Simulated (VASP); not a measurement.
# Os (P6_3/mmc) in VASP: a series of runs, part 3 of 3

VASP 6.6.1.

**4. Single point, PBEsol (equal xx and yy strain of +1 %)**

INCAR reads:

```
SYSTEM = Os
PREC = Accurate
ENCUT = 600
EDIFF = 1E-6
ISMEAR = -1
SIGMA = 0.05
LREAL = .FALSE.
LASPH = .TRUE.
NELM = 120
ALGO = Normal
ISIF = 2
LWAVE = .FALSE.
LCHARG = .FALSE.
GGA = PS
NBANDS = 15
GGA_COMPAT = .FALSE.
```

KPOINTS reads:

```
Automatic mesh
0
G
  15 15 9
  0 0 0
```

POSCAR reads:

```
Os
1.0
    2.7614409753      0.0000000000      0.0000000000
   -1.3807204877      2.3914780356      0.0000000000
    0.0000000000      0.0000000000      4.3197000000
Os
2
Direct
    0.3333333333      0.6666666667      0.2500000000
    0.6666666667      0.3333333333      0.7500000000
```

Potentials or basis: VASP PAW PBE potentials, release 64 (Os).

Launch:

```bash
> cat potpaw_PBE.64/Os/POTCAR > POTCAR
> mpirun -np 1 vasp_std > vasp.out
```

OUTCAR:

```text
SYSTEM = Os
   PREC = Accurate
   ENCUT = 600
   EDIFF = 1E-6
   ISMEAR = -1
   LREAL = .FALSE.
   LASPH = .TRUE.
   NELM = 120
   ISIF = 2
   GGA = PS

 ion  position               nearest neighbor table
   1  0.333  0.667  0.250-   2 2.68   2 2.68   2 2.68   2 2.68   2 2.68   2 2.68
   2  0.667  0.333  0.750-   1 2.68   1 2.68   1 2.68   1 2.68   1 2.68   1 2.68

  LATTYP: Found a hexagonal cell.
 ALAT       =     2.7614409753
 C/A-ratio  =     1.5642919905

  Lattice vectors:

 A1 = (   2.7614409753,   0.0000000000,   0.0000000000)
 A2 = (  -1.3807204877,   2.3914780356,   0.0000000000)
 A3 = (   0.0000000000,   0.0000000000,   4.3197000000)

Analysis of symmetry for initial positions (statically):
=====================================================================
 Subroutine PRICEL returns:
 Original cell was already a primitive cell.

 Routine SETGRP: Setting up the symmetry group for a
 hexagonal supercell.

 Subroutine GETGRP returns: Found 24 space group operations
 (whereof 12 operations were pure point group operations)
 out of a pool of 24 trial point group operations.

The static configuration has the point symmetry D_3d.
 The point group associated with its full space group is D_6h.

Analysis of symmetry for dynamics (positions and initial velocities):
=====================================================================
 Subroutine PRICEL returns:
 Original cell was already a primitive cell.

 Routine SETGRP: Setting up the symmetry group for a
 hexagonal supercell.

 Subroutine GETGRP returns: Found 24 space group operations
 (whereof 12 operations were pure point group operations)
 out of a pool of 24 trial point group operations.

The dynamic configuration has the point symmetry D_3d.
 The point group associated with its full space group is D_6h.

 Subroutine INISYM returns: Found 24 space group operations
 (whereof 12 operations are pure point group operations),
 and found     1 'primitive' translations

----------------------------------------------------------------------------------------

                                     Primitive cell

  volume of cell :      28.5270

  direct lattice vectors                    reciprocal lattice vectors
     2.761440975  0.000000000  0.000000000     0.362129775  0.209075723  0.000000000
    -1.380720488  2.391478036  0.000000000     0.000000000  0.418151447  0.000000000
     0.000000000  0.000000000  4.319700000     0.000000000  0.000000000  0.231497558

  length of vectors
     2.761440975  2.761440975  4.319700000     0.418151447  0.418151447  0.231497558

  position of ions in fractional coordinates (direct lattice)
     0.333333333  0.666666667  0.250000000
     0.666666667  0.333333333  0.750000000

  ion indices of the primitive-cell ions
   primitive index   ion index
                 1           1
                 2           2

----------------------------------------------------------------------------------------

 KPOINTS: Automatic mesh

Automatic generation of k-mesh.
 Grid dimensions read from file:
 generate k-points for:   15   15    9

[... 42 lines left out ...]
  0.333333  0.200000  0.000000     12.000000
  0.400000  0.200000  0.000000      6.000000
 [... further k-points ...]
   k-points           NKPTS =    135   k-points in BZ     NKDIM =    135   number of bands    NBANDS=     15
   number of dos      NEDOS =    301   number of ions     NIONS =      2
   total plane-waves  NPLWV =  20736
   dimension x,y,z NGX =    24 NGY =   24 NGZ =   36
   dimension x,y,z NGXF=    48 NGYF=   48 NGZF=   72
   ions per type =               2
   NGX,Y,Z   is equivalent  to a cutoff of  14.45, 14.45, 13.85 a.u.
   NGXF,Y,Z  is equivalent  to a cutoff of  28.90, 28.90, 27.71 a.u.
 SYSTEM =  Os
   PREC   = accura    normal or accurate (medium, high low for compatibility)
   ISTART =      0    job   : 0-new  1-cont  2-samecut
   ICHARG =      2    charge: 1-file 2-atom 10-const
   ISPIN  =      1    spin polarized calculation?
   LNONCOLLINEAR =      F non collinear calculations
   LSORBIT =      F    spin-orbit coupling
   LASPH  =      T    aspherical Exc in radial PAW
   ENCUT  =  600.0 eV  44.10 Ry    6.64 a.u.   5.52  5.52  8.63*2*pi/ulx,y,z
   NELM   =    120;   NELMIN=  2; NELMDL= -5     # of ELM steps
   EDIFF  = 0.1E-05   stopping-criterion for ELM
   LREAL  =      F    real-space projection
   EDIFFG = 0.1E-04   stopping-criterion for IOM
   NSW    =      0    number of steps for IOM
   IBRION =     -1    ionic relax: 0-MD 1-quasi-New 2-CG
   NFREE  =      0    steps in history (QN), initial steepest desc. (CG)
   ISIF   =      2    stress and relaxation
   ISYM   =      2    0-nonsym 1-usesym 2-fastsym
   POTIM  = 0.5000    time-step for ionic-motion
   TEBEG  =    0.0;   TEEND  =   0.0 temperature during run
   PSTRESS=    0.0 pullay stress
   NELECT =      16.0000    total number of electrons
   NUPDOWN=      -1.0000    fix difference up-down
   EMIN   =  10.00;   EMAX   =-10.00  energy-range for DOS
   EFERMI =   0.00;   METHOD = LEGACY
   ISMEAR =    -1;   SIGMA  =   0.05  broadening in eV -4-tet -1-fermi 0-gaus
   EFERMI_NEDOS =   21; number of points for ismear=-14 and -15
   IALGO  =     38    algorithm
   IMIX   =      4    mixing-type and parameters
     AMIX     =   0.40;   BMIX     =  1.00
     AMIX_MAG =   1.60;   BMIX_MAG =  1.00
  volume/ion in A,a.u.               =      14.26        96.25
  Fermi-wavevector in a.u.,A,eV,Ry     =   1.350091  2.551301 24.799946  1.822745
  Thomas-Fermi vector in A             =   2.477624
   LORBIT       =      0    0 simple, 1 ext, 2 COOP (PROOUT), +10 PAW based schemes
   GGA     = PS    functional components
   LHFCALC =     F    Hartree Fock is set to
   AEXX    =    0.0000 exact exchange contribution
   IVDW    =     0    specifies the selected vdW correction
   LEPSILON=     F    determine dielectric tensor
   LRPA    =     F    only Hartree local field effects (RPA)
 non-spin polarized calculation
  energy-cutoff  :      600.00
  volume of cell :       28.53
 maximum number of plane-waves:       980
 NGX is ok and might be reduce to    24

 number of electron      16.0000000 magnetization

 Free energy of the ion-electron system (eV)
  ---------------------------------------------------
  ext. energy  EPLUGINS =         0.00000000
  ---------------------------------------------------
  free energy    TOTEN  =       -24.46871631 eV

  energy without entropy =      -24.45977370  energy(sigma->0) =      -24.46424501

 E-fermi :   9.0030     XC(G=0): -14.0419

 val. band max:        8.9691276500   @ k =   0.0667   0.0667   0.3333
 cond. band min:       9.0037920420   @ k =   0.2667   0.0667   0.0000
 fundamental gap:      0.0346643921
 Fermi energy:         9.0030455987

 k-point     1 :       0.0000    0.0000    0.0000
  band No.  band energies     occupation
      1      -1.8033      2.00000
      2       1.3865      2.00000
      3       6.0196      2.00000
      4       6.0196      2.00000
      5       6.3916      2.00000
      6       6.8656      2.00000
      7       6.8656      2.00000
      8       7.4018      2.00000
      9       7.4018      2.00000
     10       9.1217      0.17057
     11      10.6540      0.00000
     12      10.6540      0.00000
     13      17.9493      0.00000
     14      23.0038      0.00000
[... 401 lines left out ...]
      2       3.0154      2.00000
      3       3.0261      2.00000
      4       5.0502      2.00000
      5       5.4002      2.00000
      6       6.1826      2.00000
      7       7.4647      2.00000
      8      10.4378      0.00000
      9      10.9989      0.00000
     10      11.2823      0.00000
     11      13.8463      0.00000
     12      14.4776      0.00000
     13      17.0744      0.00000
     14      20.1422      0.00000
     15      22.7024      0.00000

 [... further k-points ...]

------------------------ aborting loop because EDIFF is reached ----------------------------------------

  FORCE on cell =-STRESS in cart. coord.  units (eV):
  Direction    XX          YY          ZZ          XY          YZ          ZX
  --------------------------------------------------------------------------------------
  -------------------------------------------------------------------------------------
  Total       -2.1474797     -2.1474797     -1.1667914      0.0000000      0.0000000      0.0000000
  in kB     -120.6101596   -120.6101596    -65.5311897      0.0000000      0.0000000      0.0000000
  external PRESSURE =    -102.2505030 kB  Pullay stress =       0.0000000 kB

 VOLUME and BASIS-vectors are now :
 -----------------------------------------------------------------------------
  energy-cutoff  :      600.00
  volume of cell :       28.53
      direct lattice vectors                 reciprocal lattice vectors
     2.761440975  0.000000000  0.000000000     0.362129775  0.209075723  0.000000000
    -1.380720488  2.391478036  0.000000000     0.000000000  0.418151447  0.000000000
     0.000000000  0.000000000  4.319700000     0.000000000  0.000000000  0.231497558

 POSITION                                       TOTAL-FORCE (eV/Angst)
 -----------------------------------------------------------------------------------
     -0.00000      1.59432      1.07993         0.000000      0.000000      0.000000
      1.38072      0.79716      3.23977        -0.000000      0.000000      0.000000
 -----------------------------------------------------------------------------------
    total drift:                                0.000000     -0.000000     -0.000000

  FREE ENERGIE OF THE ION-ELECTRON SYSTEM (eV)
  ---------------------------------------------------
  free  energy   TOTEN  =       -24.4687163146 eV

  energy  without entropy=      -24.4597736970  energy(sigma->0) =      -24.46424501
```

OSZICAR:

```text
N       E                     dE             d eps       ncg     rms          rms(c)
DAV:   1     0.114953235648E+03    0.11495E+03   -0.80533E+03  4050   0.114E+03
DAV:   2    -0.202026362212E+02   -0.13516E+03   -0.11741E+03  4064   0.343E+02
DAV:   3    -0.260025781598E+02   -0.57999E+01   -0.55712E+01  5583   0.633E+01
DAV:   4    -0.260515237266E+02   -0.48946E-01   -0.48913E-01  4316   0.598E+00
DAV:   5    -0.260517903161E+02   -0.26659E-03   -0.26658E-03  5653   0.414E-01    0.230E+01
DAV:   6    -0.248145694359E+02    0.12372E+01   -0.11018E+00  5135   0.903E+00    0.100E+01
DAV:   7    -0.244782030257E+02    0.33637E+00   -0.68133E-01  5212   0.697E+00    0.518E-01
DAV:   8    -0.244718562563E+02    0.63468E-02   -0.67163E-03  4155   0.612E-01    0.330E-01
DAV:   9    -0.244687173972E+02    0.31389E-02   -0.16026E-03  4897   0.417E-01    0.549E-02
DAV:  10    -0.244687366176E+02   -0.19220E-04   -0.62491E-05  5275   0.705E-02    0.132E-02
DAV:  11    -0.244687170085E+02    0.19609E-04   -0.42566E-06  4575   0.209E-02    0.153E-03
DAV:  12    -0.244687163146E+02    0.69382E-06   -0.12633E-07  2830   0.387E-03
   1 F= -.24468716E+02 E0= -.24464245E+02  d E =-.894262E-02
```

stdout:

```text
POSCAR found type information on POSCAR Os
 POSCAR found :  1 types and       2 ions
 scaLAPACK will be used
 -----------------------------------------------------------------------------
|                                                                             |
|                                                                             |
|     You enforced a specific xc type in the INCAR file but a different       |
|     I HOPE YOU KNOW WHAT YOU ARE DOING!                                     |
|                                                                             |
 -----------------------------------------------------------------------------

 LDA part: xc-table for (Slater+PW92), standard interpolation
 POSCAR, INCAR and KPOINTS ok, starting setup
 FFT: planning ... GRIDC
 FFT: planning ... GRID_SOFT
 FFT: planning ... GRID
 WAVECAR not read
 entering main loop
```

Wall time 27 s (1 thread of Intel Xeon 8481C, shared host); peak memory 0.2 GiB.

Results:

```
Free energy            : -24.4687 eV
Pressure               : -10.2 GPa
Band gap on the k mesh : zero (bands 8 and 9 overlap by 3.68 eV)
```

Stress tensor (GPa, compression positive):
```
-12.06   0.00   0.00
  0.00 -12.06   0.00
  0.00   0.00  -6.55
```

Levels at points of the mesh, in eV from the Fermi level:
| k point | band 5 | band 6 | band 7 | band 8 | band 9 | band 10 | band 11 | band 12 |
| --- | --- | --- | --- | --- | --- | --- | --- | --- |
| (0.00, 0.00, 0.00) | -2.61 | -2.14 | -2.14 | -1.60 | -1.60 | 0.12 | 1.65 | 1.65 |

Caveat: the cell differs from its parent crystal (equal xx and yy strain of +1 %); the stress differs along the axes, from -12 to -7 GPa; the PAW data sets were made with another functional, which shifts forces and pressure a little; spin-orbit coupling is left out, which moves the levels of the heavy elements.

**5. The runs side by side**

| cell | gap on the mesh (eV) | pressure (GPa) |
| --- | --- | --- |
| a = 2.734, b = 2.734, c = 4.449 Å, angles 90.0, 90.0, 120.0°, 2 atoms | none | -14.2 |
| a = 2.789, b = 2.789, c = 4.320 Å, angles 90.0, 90.0, 120.0°, 2 atoms | none | -17.2 |
| a = 2.761, b = 2.761, c = 4.320 Å, angles 90.0, 90.0, 120.0°, 2 atoms | none | -10.2 |

Alike in all rows: task single point; level PBEsol; potentials or basis VASP PAW PBE potentials, release 64 (Os); no spin polarisation; k mesh 15 × 15 × 9; cutoff (eV) 600; smearing fermi-dirac 0.05 eV.

Caveats: the PAW data sets were made with another functional, which shifts forces and pressure a little; spin-orbit coupling is left out, which moves the levels of the heavy elements; the stress differs along the axes, from -25 to -9 GPa (at least some runs); the stress differs along the axes, from -20 to -11 GPa (at least some runs); the stress differs along the axes, from -12 to -7 GPa (at least some runs).

Absolute energies hang on the potentials; compare differences alone.

The gap in the log of VASP goes by the Fermi energy; the results here count the filled bands.